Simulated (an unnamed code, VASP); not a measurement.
**One calculation of CdSe, two programs**

```xyz
2
Lattice="-0.2231 2.7372 3.0413 3.0413 -0.2231 3.0413 2.8182 2.5141 0.0000" Properties=species:S:1:pos:R:3 pbc="T T T"
Cd    0.0000    0.0000    0.0000
Se    4.2273    3.7711    4.5620
```

Change from the starting cell: engineering shear strain xz -0.1467, normal strain along z -0.1000.

Alike in both runs: task single point; functional PBEsol; k mesh 10 × 10 × 10; occupations gaussian, width 0.05 eV; no spin polarisation.

```csv
,VASP,unnamed code
version,VASP 6.6.1,unnamed code
potentials or method,"VASP PAW PBE potentials, release 64 (Cd, Se)","scalar-relativistic, plane waves, PAW"
plane-wave cutoff (eV),520,420
valence electrons in the cell,18,36
```

The unnamed code gave:

* gap on the k mesh at the Fermi level (eV): 0.14
* least direct gap on the mesh (eV): 0.14
* pressure (GPa): 9.1
* traceless stress, the component that is largest in VASP (GPa): 10.42
* rms of the force components (eV/Å): 0.990

Q: Estimate VASP's values.

A: gap on the k mesh at the Fermi level (eV): 0.14; least direct gap on the mesh (eV): 0.14; pressure (GPa): 9.8; traceless stress, the component that is largest in VASP (GPa): 10.68; rms of the force components (eV/Å): 1.026.

VASP's potentials were made for PBE, not for PBEsol. Atom by atom the forces differ by 0.036 eV/Å (rms over components). With one functional, cell and mesh, what is left measures potentials, basis and numerics. VASP's potentials hold 18 valence electrons a cell and the unnamed code's 36, so a difference there can come from the potentials and not from the codes.

Time and hardware:

|  | VASP | unnamed code |
| --- | --- | --- |
| wall time | not given | 20 s |
| run on | 1 core | 1 thread |
| processor | AMD EPYC 9R45 (Zen 5) | Arm Neoverse V2 |
| launch command | `mpirun -np 1 vasp_std > vasp.out` | `dft run input.yaml --threads 1 --pin off --max-ram 2048MiB --backend cpu --events-out ev --progress --plain --runs-dir out` |

Each run was timed once on a shared host, so it is rough. A run may also have computed things that aren't shown. The unnamed code was a development build. These times show the scale of the cost.
